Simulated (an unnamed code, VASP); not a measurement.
AlNi3: VASP beside the unnamed code

```
Al Ni
1.0
    -0.32265    2.58585    2.58585
     2.58585   -0.32265    2.58585
     2.58585    2.58585   -0.32265
Al Ni
1 3
Direct
  0.50000 0.50000 0.50000
  0.25000 0.25000 0.25000
  0.00000 0.00000 0.00000
  0.75000 0.75000 0.75000
```

Alike in both runs: task single point; functional PBEsol; k mesh 14 × 14 × 14; occupations gaussian, width 0.15 eV; no spin polarisation.

|  | VASP | unnamed code |
| --- | --- | --- |
| version | VASP 6.6.1 | unnamed code |
| potentials or method | VASP PAW PBE potentials, release 64 (Al, Ni) | scalar-relativistic, plane waves, PAW |
| plane-wave cutoff (eV) | 520 | 520 |
| valence electrons in the cell | 33 | 57 |

```tsv
	VASP	unnamed code	unnamed code less VASP
gap on the k mesh at the Fermi level (eV)	none	none	-
pressure (GPa)	26.2	26.3	+0.10
traceless stress, the component that is largest in VASP (GPa)	30.91	31.15	+0.238
rms of the force components (eV/Å)	0.166	0.193	+0.0268
```

VASP's potentials were made for PBE, not for PBEsol, and the unnamed code warns of the same on its side. Atom by atom the forces differ by 0.027 eV/Å (rms over components). A gap of «none» marks a metal or a gap that the smearing closes. With one functional, cell and mesh, what is left measures potentials, basis and numerics. VASP's potentials hold 33 valence electrons a cell and the unnamed code's 57, so a difference there can come from the potentials and not from the codes.

Time and hardware:

- unnamed code: 8.4 s of wall time on 4 threads of an AMD EPYC 7R43 (Zen 3), started by `dft run input.yaml --threads 4 --pin off --max-ram 8192MiB --backend cpu --events-out ev --progress --plain --runs-dir out`.

Each run was timed once on a shared host, so it is rough. A run may also have computed things that aren't shown. The unnamed code was a development build. These times show the scale of the cost.
